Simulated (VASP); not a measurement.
# BeTe in VASP: further runs

BeTe is run at these levels: PBEsol+D4, RPBE+D4, PBE; tasks: relaxation of cell and atoms, single point.

All numbers are computed with VASP 6.6.1; they aren't measurements. Logs are shortened: lines on timing, memory, paths and dates and some standing lists are left out, and cuts for length are marked.

## 1. The cell of the first run

The structure is cubic, space group F-43m (No. 216). Conventional cell: a = 5.540 Å, b = 5.540 Å, c = 5.540 Å, α = 90.00°, β = 90.00°, γ = 90.00°. Within 3.2 Å of Te (site symmetry -43m) lie 4 Be at 2.40 Å. Be (site symmetry -43m) has 4 Te at 2.40 Å within 3.2 Å.

## 2. Relaxation of cell and atoms, PBEsol+D4

Contents of INCAR:

```
PREC = Accurate ; ENCUT = 600
EDIFF = 1E-7 ; ISMEAR = -1
SIGMA = 0.05 ; LREAL = F
LASPH = T ; NELM = 120
ALGO = Normal ; ISIF = 3
LWAVE = F ; LCHARG = F
GGA = PS ; IVDW = 13
IBRION = 2 ; NSW = 80
EDIFFG = -0.01 ; GGA_COMPAT = F
NELMIN = 4
```

Contents of KPOINTS:

```
Automatic mesh
0
Gamma
  8 8 8
```

Contents of POSCAR:

```
BeTe
1.0
    0.0000000000      2.7700000000      2.7700000000
    2.7700000000      0.0000000000      2.7700000000
    2.7700000000      2.7700000000      0.0000000000
Te Be
1 1
Direct
    0.7500000000      0.7500000000      0.7500000000
    0.0000000000      0.0000000000      0.0000000000
```

Potentials or basis: VASP PAW PBE potentials, release 64 (Te, Be).

The run is started by

```console
> cat potpaw_PBE.64/Te/POTCAR potpaw_PBE.64/Be/POTCAR > POTCAR
> mpirun -np 1 vasp_std > vasp.out
```

OUTCAR:

```text
PREC = Accurate
   ENCUT = 600
   EDIFF = 1E-7
   ISMEAR = -1
   LREAL = F
   LASPH = T
   NELM = 120
   ISIF = 3
   GGA = PS
   IVDW = 13
   IBRION = 2
   NSW = 80
   EDIFFG = -0.01
   NELMIN = 4

 ion  position               nearest neighbor table
   1  0.750  0.750  0.750-   2 2.40   2 2.40   2 2.40   2 2.40
   2  0.000  0.000  0.000-   1 2.40   1 2.40   1 2.40   1 2.40

  LATTYP: Found a face centered cubic cell.
 ALAT       =     5.5400000000

  Lattice vectors:

 A1 = (   0.0000000000,   2.7700000000,   2.7700000000)
 A2 = (   2.7700000000,   0.0000000000,   2.7700000000)
 A3 = (   2.7700000000,   2.7700000000,   0.0000000000)

Analysis of symmetry for initial positions (statically):
=====================================================================
 Subroutine PRICEL returns:
 Original cell was already a primitive cell.

 Routine SETGRP: Setting up the symmetry group for a
 face centered cubic supercell.

 Subroutine GETGRP returns: Found 24 space group operations
 (whereof 24 operations were pure point group operations)
 out of a pool of 48 trial point group operations.

The static configuration has the point symmetry T_d .

Analysis of symmetry for dynamics (positions and initial velocities):
=====================================================================
 Subroutine PRICEL returns:
 Original cell was already a primitive cell.

 Routine SETGRP: Setting up the symmetry group for a
 face centered cubic supercell.

 Subroutine GETGRP returns: Found 24 space group operations
 (whereof 24 operations were pure point group operations)
 out of a pool of 48 trial point group operations.

The dynamic configuration has the point symmetry T_d .

 Subroutine INISYM returns: Found 24 space group operations
 (whereof 24 operations are pure point group operations),
 and found     1 'primitive' translations

----------------------------------------------------------------------------------------

                                     Primitive cell

  volume of cell :      42.5079

  direct lattice vectors                    reciprocal lattice vectors
     0.000000000  2.770000000  2.770000000    -0.180505415  0.180505415  0.180505415
     2.770000000  0.000000000  2.770000000     0.180505415 -0.180505415  0.180505415
     2.770000000  2.770000000  0.000000000     0.180505415  0.180505415 -0.180505415

  length of vectors
     3.917371568  3.917371568  3.917371568     0.312644550  0.312644550  0.312644550

  position of ions in fractional coordinates (direct lattice)
     0.750000000  0.750000000  0.750000000
     0.000000000  0.000000000  0.000000000

  ion indices of the primitive-cell ions
   primitive index   ion index
                 1           1
                 2           2

----------------------------------------------------------------------------------------

 KPOINTS: Automatic mesh

Automatic generation of k-mesh.
 Grid dimensions read from file:
 generate k-points for:    8    8    8

 Generating k-lattice:

  Cartesian coordinates                     Fractional coordinates (reciprocal lattice)
    -0.022563177  0.022563177  0.022563177     0.125000000  0.000000000  0.000000000
     0.022563177 -0.022563177  0.022563177     0.000000000  0.125000000  0.000000000
     0.022563177  0.022563177 -0.022563177     0.000000000  0.000000000  0.125000000

  Length of vectors
     0.039080569  0.039080569  0.039080569

  Shift w.r.t. Gamma in fractional coordinates (k-lattice)
     0.000000000  0.000000000  0.000000000

 Subroutine IBZKPT returns following result:
 ===========================================

 Found     29 irreducible k-points:

 Following reciprocal coordinates:
            Coordinates               Weight
  0.000000  0.000000  0.000000      1.000000
  0.125000  0.000000  0.000000      8.000000
  0.250000  0.000000  0.000000      8.000000
  0.375000  0.000000  0.000000      8.000000
  0.500000  0.000000  0.000000      4.000000
  0.125000  0.125000  0.000000      6.000000
[... 16 lines left out ...]
  0.500000  0.250000  0.125000     48.000000
 -0.375000  0.250000  0.125000     24.000000
 [... further k-points ...]
   k-points           NKPTS =     29   k-points in BZ     NKDIM =     29   number of bands    NBANDS=      8
   number of dos      NEDOS =    301   number of ions     NIONS =      2
   total plane-waves  NPLWV =  32768
   dimension x,y,z NGX =    32 NGY =   32 NGZ =   32
   dimension x,y,z NGXF=    64 NGYF=   64 NGZF=   64
   ions per type =               1   1
   NGX,Y,Z   is equivalent  to a cutoff of  13.58, 13.58, 13.58 a.u.
   NGXF,Y,Z  is equivalent  to a cutoff of  27.16, 27.16, 27.16 a.u.
 SYSTEM =  unknown system
   PREC   = accura    normal or accurate (medium, high low for compatibility)
   ISTART =      0    job   : 0-new  1-cont  2-samecut
   ICHARG =      2    charge: 1-file 2-atom 10-const
   ISPIN  =      1    spin polarized calculation?
   LNONCOLLINEAR =      F non collinear calculations
   LSORBIT =      F    spin-orbit coupling
   LASPH  =      T    aspherical Exc in radial PAW
   ENCUT  =  600.0 eV  44.10 Ry    6.64 a.u.   7.82  7.82  7.82*2*pi/ulx,y,z
   NELM   =    120;   NELMIN=  4; NELMDL= -5     # of ELM steps
   EDIFF  = 0.1E-06   stopping-criterion for ELM
   LREAL  =      F    real-space projection
   EDIFFG = -.1E-01   stopping-criterion for IOM
   NSW    =     80    number of steps for IOM
   IBRION =      2    ionic relax: 0-MD 1-quasi-New 2-CG
   NFREE  =      1    steps in history (QN), initial steepest desc. (CG)
   ISIF   =      3    stress and relaxation
   ISYM   =      2    0-nonsym 1-usesym 2-fastsym
   POTIM  = 0.5000    time-step for ionic-motion
   TEBEG  =    0.0;   TEEND  =   0.0 temperature during run
   PSTRESS=    0.0 pullay stress
   NELECT =       8.0000    total number of electrons
   NUPDOWN=      -1.0000    fix difference up-down
   EMIN   =  10.00;   EMAX   =-10.00  energy-range for DOS
   EFERMI =   0.00;   METHOD = LEGACY
   ISMEAR =    -1;   SIGMA  =   0.05  broadening in eV -4-tet -1-fermi 0-gaus
   EFERMI_NEDOS =   21; number of points for ismear=-14 and -15
   IALGO  =     38    algorithm
   IMIX   =      4    mixing-type and parameters
     AMIX     =   0.40;   BMIX     =  1.00
     AMIX_MAG =   1.60;   BMIX_MAG =  1.00
  volume/ion in A,a.u.               =      21.25       143.43
  Fermi-wavevector in a.u.,A,eV,Ry     =   0.938170  1.772885 11.975354  0.880164
  Thomas-Fermi vector in A             =   2.065355
   LORBIT       =      0    0 simple, 1 ext, 2 COOP (PROOUT), +10 PAW based schemes
   GGA     = PS    functional components
   LHFCALC =     F    Hartree Fock is set to
   AEXX    =    0.0000 exact exchange contribution
   IVDW    =    13    specifies the selected vdW correction
   LEPSILON=     F    determine dielectric tensor
   LRPA    =     F    only Hartree local field effects (RPA)
 conjugate gradient relaxation of ions
 non-spin polarized calculation
  energy-cutoff  :      600.00
  volume of cell :       42.51
 maximum number of plane-waves:      1433
   NGX = 15   NGY = 15   NGZ = 15

--------------------------------------- Ionic step        1  -------------------------------------------

 number of electron       8.0000000 magnetization

 Free energy of the ion-electron system (eV)
  ---------------------------------------------------
  ext. energy  EPLUGINS =         0.00000000
  ---------------------------------------------------
  free energy    TOTEN  =        -8.20301245 eV

  energy without entropy =       -8.20301245  energy(sigma->0) =       -8.20301245

------------------------ aborting loop because EDIFF is reached ----------------------------------------

  DFT-D4 for vdW energy calculation

  Edisp (eV):   -0.38288

  FORCE on cell =-STRESS in cart. coord.  units (eV):
  Direction    XX          YY          ZZ          XY          YZ          ZX
  --------------------------------------------------------------------------------------
  -------------------------------------------------------------------------------------
  Total       0.31118     0.31118     0.31118     0.00000     0.00000     0.00000
  in kB      11.72885    11.72885    11.72885     0.00000     0.00000     0.00000
  external pressure =       11.73 kB  Pullay stress =        0.00 kB

 VOLUME and BASIS-vectors are now :
 -----------------------------------------------------------------------------
  energy-cutoff  :      600.00
  volume of cell :       42.51
      direct lattice vectors                 reciprocal lattice vectors
     0.000000000  2.770000000  2.770000000    -0.180505415  0.180505415  0.180505415
     2.770000000  0.000000000  2.770000000     0.180505415 -0.180505415  0.180505415
     2.770000000  2.770000000  0.000000000     0.180505415  0.180505415 -0.180505415
[... 41 lines left out ...]
 POSITION                                       TOTAL-FORCE (eV/Angst)
 -----------------------------------------------------------------------------------
      4.18619      4.18619      4.18619        -0.000000     -0.000000     -0.000000
      5.58158      5.58158      5.58158         0.000000      0.000000      0.000000
 -----------------------------------------------------------------------------------
    total drift:                               -0.000000     -0.000000     -0.000000

  FREE ENERGIE OF THE ION-ELECTRON SYSTEM (eV)
  ---------------------------------------------------
  free  energy   TOTEN  =        -8.5884936972 eV

  energy  without entropy=       -8.5884936968  energy(sigma->0) =       -8.58849370

--------------------------------------- Ionic step        3  -------------------------------------------

 number of electron       8.0000000 magnetization

 Free energy of the ion-electron system (eV)
  ---------------------------------------------------
  ext. energy  EPLUGINS =         0.00000000
  ---------------------------------------------------
  free energy    TOTEN  =        -8.21222399 eV

  energy without entropy =       -8.21222399  energy(sigma->0) =       -8.21222399

 E-fermi :   6.2437     XC(G=0):  -9.3262

 val. band max:        5.3607771382   @ k =   0.0000   0.0000   0.0000
 cond. band min:       7.1357120267   @ k =   0.5000   0.5000   0.0000
 fundamental gap:      1.7749348886
 Fermi energy:         6.2437173824

 k-point     1 :       0.0000    0.0000    0.0000
  band No.  band energies     occupation
      1      -7.1840      2.00000
      2       5.3608      2.00000
      3       5.3608      2.00000
      4       5.3608      2.00000
      5       8.9321      0.00000
      6       8.9321      0.00000
      7       8.9321      0.00000
      8       9.3228      0.00000

 k-point     2 :       0.1250    0.0000    0.0000
  band No.  band energies     occupation
      1      -7.0291      2.00000
      2       3.9902      2.00000
      3       5.1105      2.00000
      4       5.1105      2.00000
      5       8.9097      0.00000
      6       9.2924      0.00000
      7       9.2924      0.00000
      8      10.6069      0.00000
[... 221 lines left out ...]
 k-point    23 :       0.5000    0.2500    0.1250
  band No.  band energies     occupation
      1      -5.7503      2.00000
      2       0.5523      2.00000
      3       2.4395      2.00000
      4       3.5856      2.00000
      5       9.3412      0.00000
      6      10.0380      0.00000
      7      11.2878      0.00000
      8      12.3378      0.00000

 k-point    24 :      -0.3750    0.2500    0.1250
  band No.  band energies     occupation
      1      -5.4984      2.00000
      2       0.0260      2.00000
      3       2.3323      2.00000
      4       3.3490      2.00000
      5       9.4923      0.00000
      6       9.7340      0.00000
      7      12.1155      0.00000
      8      13.1788      0.00000

 [... further k-points ...]

------------------------ aborting loop because EDIFF is reached ----------------------------------------

  DFT-D4 for vdW energy calculation

  Edisp (eV):   -0.37644

  FORCE on cell =-STRESS in cart. coord.  units (eV):
  Direction    XX          YY          ZZ          XY          YZ          ZX
  --------------------------------------------------------------------------------------
  -------------------------------------------------------------------------------------
  Total       0.00030     0.00030     0.00030     0.00000     0.00000     0.00000
  in kB       0.01128     0.01128     0.01128     0.00000     0.00000     0.00000
  external pressure =        0.01 kB  Pullay stress =        0.00 kB

 VOLUME and BASIS-vectors are now :
 -----------------------------------------------------------------------------
  energy-cutoff  :      600.00
  volume of cell :       43.28
      direct lattice vectors                 reciprocal lattice vectors
     0.000000000  2.786612623  2.786612623    -0.179429317  0.179429317  0.179429317
     2.786612623  0.000000000  2.786612623     0.179429317 -0.179429317  0.179429317
     2.786612623  2.786612623  0.000000000     0.179429317  0.179429317 -0.179429317

 POSITION                                       TOTAL-FORCE (eV/Angst)
 -----------------------------------------------------------------------------------
      4.17992      4.17992      4.17992         0.000000      0.000000      0.000000
      0.00000      0.00000      0.00000        -0.000000     -0.000000     -0.000000
 -----------------------------------------------------------------------------------
    total drift:                               -0.000000     -0.000000     -0.000000

  FREE ENERGIE OF THE ION-ELECTRON SYSTEM (eV)
  ---------------------------------------------------
  free  energy   TOTEN  =        -8.5886646643 eV

  energy  without entropy=       -8.5886646639  energy(sigma->0) =       -8.58866466

 reached required accuracy - stopping structural energy minimisation
```

It took 12 s on 1 thread of Intel Xeon 6975P-C (Granite Rapids), shared host; peak memory 0.18 GiB.

What came out:

* Free energy: -8.5887 eV
* Relaxed volume: 21.64 Å³/atom
* Relaxed cell: a = 3.941 Å, b = 3.941 Å, c = 3.941 Å, α = 60.00°, β = 60.00°, γ = 60.00°
* Space group after relaxing (to 0.1 Å): F-43m (No. 216)
* Energy gained by relaxing: 1.4 meV/atom
* Ionic steps: 3
* Pressure after relaxing: 0.0 GPa
* Band gap on the k mesh: 1.77 eV (least direct gap 3.57 eV)
* Dispersion energy per atom: -0.188 eV

The path:
| step | energy change (eV) | largest force (eV/Å) | pressure (GPa) | volume (Å³) |
| --- | --- | --- | --- | --- |
| 1 | 0.0000 | 0.0000 | 1.17 | 42.51 |
| 2 | -0.0026 | 0.0000 | -0.28 | 43.47 |
| 3 | -0.0028 | 0.0000 | 0.00 | 43.28 |

Final structure:
```yaml
crystal:
  lattice:
    - [0.00000, 2.78661, 2.78661]
    - [2.78661, 0.00000, 2.78661]
    - [2.78661, 2.78661, 0.00000]
  atoms:
    - { symbol: Te, position: [0.75000, 0.75000, 0.75000] }
    - { symbol: Be, position: [0.00000, 0.00000, 0.00000] }
```

Caveat: the PAW data sets were made with another functional, which shifts forces and pressure a little; spin-orbit coupling is left out, which moves the levels of the heavy elements. Zero-point motion and thermal expansion aren't in these numbers.

[end of part 1 of 2]
